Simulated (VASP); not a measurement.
# Al (Fm-3m) in VASP: single point with PBE+D4

Aim: the single point of Al with PBE+D4.

Program: VASP 6.6.1. These are calculated values, not measurements. Logs are shortened: lines on timing, memory, paths and dates and some standing lists are left out, and cuts for length are marked.

## Step 1: The cell of the first run

It takes space group Fm-3m (No. 225, cubic). The conventional cell has a = 4.020 Å, b = 4.020 Å, c = 4.020 Å, α = 90.00°, β = 90.00°, γ = 90.00°. Al (site symmetry m-3m) has 12 Al at 2.84 Å within 3.7 Å.

## Step 2: Single point, PBE+D4

INCAR

```
SYSTEM = Al
PREC     = Accurate       ! precision mode
ENCUT    = 500            ! plane-wave cutoff, eV
EDIFF    = 1E-6           ! SCF threshold, eV
ISMEAR   = 0              ! smearing method
SIGMA    = 0.1            ! smearing width, eV
LREAL    = .False.        ! projectors in reciprocal space
LASPH    = .True.         ! aspherical terms in the spheres
NELM     = 120            ! most SCF steps
ALGO     = Normal         ! electronic algorithm
ISIF     = 2              ! what is computed and relaxed
LWAVE    = .False.        ! write WAVECAR
LCHARG   = .False.        ! write CHGCAR
GGA      = PE             ! functional
IVDW     = 13             ! dispersion correction
NBANDS   = 8              ! bands
GGA_COMPAT= .False.
```

KPOINTS

```
regular mesh
0
Gamma
  8 8 8
  0 0 0
```

POSCAR

```
Al
1.0
    0.0000000000      2.0100000000      2.0100000000
    2.0100000000      0.0000000000      2.0100000000
    2.0100000000      2.0100000000      0.0000000000
Al
1
Direct
    0.0000000000      0.0000000000      0.0000000000
```

Potentials or basis: VASP PAW PBE potentials, release 64 (Al).

Command:

```console
cat potpaw_PBE.64/Al/POTCAR > POTCAR
mpirun -np 1 vasp_std > vasp.out
```

OUTCAR:

```text
SYSTEM = Al
   PREC = Accurate
   ENCUT = 500
   EDIFF = 1E-6
   ISMEAR = 0
   LREAL = .False.
   LASPH = .True.
   NELM = 120
   ISIF = 2
   GGA = PE
   IVDW = 13

 ion  position               nearest neighbor table
   1  0.000  0.000  0.000-

  LATTYP: Found a face centered cubic cell.
 ALAT       =     4.0200000000

  Lattice vectors:

 A1 = (   0.0000000000,   2.0100000000,   2.0100000000)
 A2 = (   2.0100000000,   0.0000000000,   2.0100000000)
 A3 = (   2.0100000000,   2.0100000000,   0.0000000000)

Analysis of symmetry for initial positions (statically):
=====================================================================
 Subroutine PRICEL returns:
 Original cell was already a primitive cell.

 Routine SETGRP: Setting up the symmetry group for a
 face centered cubic supercell.

 Subroutine GETGRP returns: Found 48 space group operations
 (whereof 48 operations were pure point group operations)
 out of a pool of 48 trial point group operations.

The static configuration has the point symmetry O_h .

Analysis of symmetry for dynamics (positions and initial velocities):
=====================================================================
 Subroutine PRICEL returns:
 Original cell was already a primitive cell.

 Routine SETGRP: Setting up the symmetry group for a
 face centered cubic supercell.

 Subroutine GETGRP returns: Found 48 space group operations
 (whereof 48 operations were pure point group operations)
 out of a pool of 48 trial point group operations.

The dynamic configuration has the point symmetry O_h .

 Subroutine INISYM returns: Found 48 space group operations
 (whereof 48 operations are pure point group operations),
 and found     1 'primitive' translations

----------------------------------------------------------------------------------------

                                     Primitive cell

  volume of cell :      16.2412

  direct lattice vectors                    reciprocal lattice vectors
     0.000000000  2.010000000  2.010000000    -0.248756219  0.248756219  0.248756219
     2.010000000  0.000000000  2.010000000     0.248756219 -0.248756219  0.248756219
     2.010000000  2.010000000  0.000000000     0.248756219  0.248756219 -0.248756219

  length of vectors
     2.842569260  2.842569260  2.842569260     0.430858410  0.430858410  0.430858410

  position of ions in fractional coordinates (direct lattice)
     0.000000000  0.000000000  0.000000000

  ion indices of the primitive-cell ions
   primitive index   ion index
                 1           1

----------------------------------------------------------------------------------------

 KPOINTS: regular mesh

Automatic generation of k-mesh.
 Grid dimensions read from file:
 generate k-points for:    8    8    8

 Generating k-lattice:

  Cartesian coordinates                     Fractional coordinates (reciprocal lattice)
    -0.031094527  0.031094527  0.031094527     0.125000000  0.000000000  0.000000000
     0.031094527 -0.031094527  0.031094527     0.000000000  0.125000000  0.000000000
     0.031094527  0.031094527 -0.031094527     0.000000000  0.000000000  0.125000000

  Length of vectors
     0.053857301  0.053857301  0.053857301

  Shift w.r.t. Gamma in fractional coordinates (k-lattice)
     0.000000000  0.000000000  0.000000000

 Subroutine IBZKPT returns following result:
 ===========================================

 Found     29 irreducible k-points:

 Following reciprocal coordinates:
            Coordinates               Weight
  0.000000  0.000000  0.000000      1.000000
  0.125000  0.000000  0.000000      8.000000
  0.250000  0.000000  0.000000      8.000000
  0.375000  0.000000  0.000000      8.000000
  0.500000  0.000000  0.000000      4.000000
  0.125000  0.125000  0.000000      6.000000
[... 16 lines left out ...]
  0.500000  0.250000  0.125000     48.000000
 -0.375000  0.250000  0.125000     24.000000
 [... further k-points ...]
   k-points           NKPTS =     29   k-points in BZ     NKDIM =     29   number of bands    NBANDS=      8
   number of dos      NEDOS =    301   number of ions     NIONS =      1
   total plane-waves  NPLWV =  13824
   dimension x,y,z NGX =    24 NGY =   24 NGZ =   24
   dimension x,y,z NGXF=    48 NGYF=   48 NGZF=   48
   ions per type =               1
   NGX,Y,Z   is equivalent  to a cutoff of  14.04, 14.04, 14.04 a.u.
   NGXF,Y,Z  is equivalent  to a cutoff of  28.07, 28.07, 28.07 a.u.
 SYSTEM =  Al
   PREC   = accura    normal or accurate (medium, high low for compatibility)
   ISTART =      0    job   : 0-new  1-cont  2-samecut
   ICHARG =      2    charge: 1-file 2-atom 10-const
   ISPIN  =      1    spin polarized calculation?
   LNONCOLLINEAR =      F non collinear calculations
   LSORBIT =      F    spin-orbit coupling
   LASPH  =      T    aspherical Exc in radial PAW
   ENCUT  =  500.0 eV  36.75 Ry    6.06 a.u.   5.18  5.18  5.18*2*pi/ulx,y,z
   NELM   =    120;   NELMIN=  2; NELMDL= -5     # of ELM steps
   EDIFF  = 0.1E-05   stopping-criterion for ELM
   LREAL  =      F    real-space projection
   EDIFFG = 0.1E-04   stopping-criterion for IOM
   NSW    =      0    number of steps for IOM
   IBRION =     -1    ionic relax: 0-MD 1-quasi-New 2-CG
   NFREE  =      0    steps in history (QN), initial steepest desc. (CG)
   ISIF   =      2    stress and relaxation
   ISYM   =      2    0-nonsym 1-usesym 2-fastsym
   POTIM  = 0.5000    time-step for ionic-motion
   TEBEG  =    0.0;   TEEND  =   0.0 temperature during run
   PSTRESS=    0.0 pullay stress
   NELECT =       3.0000    total number of electrons
   NUPDOWN=      -1.0000    fix difference up-down
   EMIN   =  10.00;   EMAX   =-10.00  energy-range for DOS
   EFERMI =   0.00;   METHOD = LEGACY
   ISMEAR =     0;   SIGMA  =   0.10  broadening in eV -4-tet -1-fermi 0-gaus
   EFERMI_NEDOS =   21; number of points for ismear=-14 and -15
   IALGO  =     38    algorithm
   IMIX   =      4    mixing-type and parameters
     AMIX     =   0.40;   BMIX     =  1.00
     AMIX_MAG =   1.60;   BMIX_MAG =  1.00
  volume/ion in A,a.u.               =      16.24       109.60
  Fermi-wavevector in a.u.,A,eV,Ry     =   0.932343  1.761873 11.827055  0.869264
  Thomas-Fermi vector in A             =   2.058931
   LORBIT       =      0    0 simple, 1 ext, 2 COOP (PROOUT), +10 PAW based schemes
   GGA     = PE    functional components
   LHFCALC =     F    Hartree Fock is set to
   AEXX    =    0.0000 exact exchange contribution
   IVDW    =    13    specifies the selected vdW correction
   LEPSILON=     F    determine dielectric tensor
   LRPA    =     F    only Hartree local field effects (RPA)
 non-spin polarized calculation
 Gauss-broadening in eV      SIGMA  =   0.10
  energy-cutoff  :      500.00
  volume of cell :       16.24
 maximum number of plane-waves:       428
 NGX is ok and might be reduce to    24

 number of electron       3.0000000 magnetization

 Free energy of the ion-electron system (eV)
  ---------------------------------------------------
  ext. energy  EPLUGINS =         0.00000000
  ---------------------------------------------------
  free energy    TOTEN  =        -3.74043461 eV

  energy without entropy =       -3.73728635  energy(sigma->0) =       -3.73886048

 E-fermi :   8.2227     XC(G=0): -10.2528

 val. band max:        7.8269931538   @ k =  -0.2500   0.3750   0.1250
 cond. band min:       8.3019136382   @ k =   0.5000   0.2500   0.1250
 fundamental gap:      0.4749204844
 Fermi energy:         8.2227284348

 k-point     1 :       0.0000    0.0000    0.0000
  band No.  band energies     occupation
      1      -3.0769      2.00000
      2      20.8750      0.00000
      3      20.8750      0.00000
      4      20.8750      0.00000
      5      22.4879      0.00000
      6      22.4879      0.00000
      7      22.4879      0.00000
      8      24.7495      0.00000

 k-point     2 :       0.1250    0.0000    0.0000
  band No.  band energies     occupation
      1      -2.6481      2.00000
      2      16.5590      0.00000
      3      19.9550      0.00000
      4      19.9550      0.00000
      5      23.0489      0.00000
      6      24.0212      0.00000
      7      24.0212      0.00000
      8      25.9788      0.00000

 k-point     3 :       0.2500    0.0000    0.0000
  band No.  band energies     occupation
      1      -1.3697      2.00000
      2      11.6391      0.00000
      3      19.1908      0.00000
      4      19.1908      0.00000
      5      22.6724      0.00000
      6      23.0785      0.00000
      7      23.0785      0.00000
      8      27.1166      0.00000

 k-point     4 :       0.3750    0.0000    0.0000
  band No.  band energies     occupation
      1       0.7356      2.00000
      2       7.2936      2.00000
      3      19.1009      0.00000
      4      19.1009      0.00000
      5      21.0656      0.00000
      6      21.0656      0.00000
      7      22.7379      0.00000
      8      25.0381      0.00000

 k-point     5 :       0.5000    0.0000    0.0000
  band No.  band energies     occupation
      1       3.5105      2.00000
      2       3.7669      2.00000
      3      19.7008      0.00000
      4      19.7008      0.00000
      5      19.7482      0.00000
      6      19.7482      0.00000
      7      23.3957      0.00000
      8      23.6566      0.00000
[... 177 lines left out ...]
 k-point    22 :       0.3750    0.2500    0.1250
  band No.  band energies     occupation
      1      -0.2433      2.00000
      2      12.0387      0.00000
      3      13.4974      0.00000
      4      17.0477      0.00000
      5      20.4114      0.00000
      6      22.2802      0.00000
      7      25.2888      0.00000
      8      28.6728      0.00000

 k-point    23 :       0.5000    0.2500    0.1250
  band No.  band energies     occupation
      1       1.8437      2.00000
      2       8.3019      0.26278
      3      12.7969      0.00000
      4      14.8944      0.00000
      5      21.0701      0.00000
      6      23.1888      0.00000
      7      25.3559      0.00000
      8      29.3635      0.00000

 k-point    24 :      -0.3750    0.2500    0.1250
  band No.  band energies     occupation
      1       4.5670      2.00000
      2       4.8685      2.00000
      3      13.1658      0.00000
      4      13.7175      0.00000
      5      21.6236      0.00000
      6      22.0233      0.00000
      7      28.7123      0.00000
      8      28.9922      0.00000

 [... further k-points ...]

------------------------ aborting loop because EDIFF is reached ----------------------------------------

  DFT-D4 for vdW energy calculation

  Edisp (eV):   -0.34906

  FORCE on cell =-STRESS in cart. coord.  units (eV):
  Direction    XX          YY          ZZ          XY          YZ          ZX
  --------------------------------------------------------------------------------------
  -------------------------------------------------------------------------------------
  Total      -0.19668    -0.19668    -0.19668     0.00000     0.00000    -0.00000
  in kB     -19.40198   -19.40198   -19.40198     0.00000     0.00000    -0.00000
  external pressure =      -19.40 kB  Pullay stress =        0.00 kB

 VOLUME and BASIS-vectors are now :
 -----------------------------------------------------------------------------
  energy-cutoff  :      500.00
  volume of cell :       16.24
      direct lattice vectors                 reciprocal lattice vectors
     0.000000000  2.010000000  2.010000000    -0.248756219  0.248756219  0.248756219
     2.010000000  0.000000000  2.010000000     0.248756219 -0.248756219  0.248756219
     2.010000000  2.010000000  0.000000000     0.248756219  0.248756219 -0.248756219

 POSITION                                       TOTAL-FORCE (eV/Angst)
 -----------------------------------------------------------------------------------
      0.00000      0.00000      0.00000         0.000000      0.000000      0.000000
 -----------------------------------------------------------------------------------
    total drift:                               -0.000000     -0.000000      0.000000

  FREE ENERGIE OF THE ION-ELECTRON SYSTEM (eV)
  ---------------------------------------------------
  free  energy   TOTEN  =        -4.0894926977 eV

  energy  without entropy=       -4.0863444464  energy(sigma->0) =       -4.08791857
```

It used 4.2 s of CPU time on 1 thread of Intel Xeon 8481C (shared host).

What came out:

- Free energy: -4.0895 eV
- Pressure: -1.9 GPa
- Band gap on the k mesh: zero (an odd number of electrons rules out a gap without spin polarisation)
- Dispersion energy per atom: -0.349 eV

Levels at points of the mesh, in eV from the Fermi level:
| k point | band 1 | band 2 | band 3 | band 4 |
| --- | --- | --- | --- | --- |
| (0.00, 0.00, 0.00) | -11.30 | 12.65 | 12.65 | 12.65 |
| (0.50, 0.00, 0.00) | -4.71 | -4.46 | 11.48 | 11.48 |
| (0.50, 0.50, 0.00) | -3.02 | -1.66 | 5.21 | 5.61 |

The gap in the log of VASP goes by the Fermi energy; the results here count the filled bands.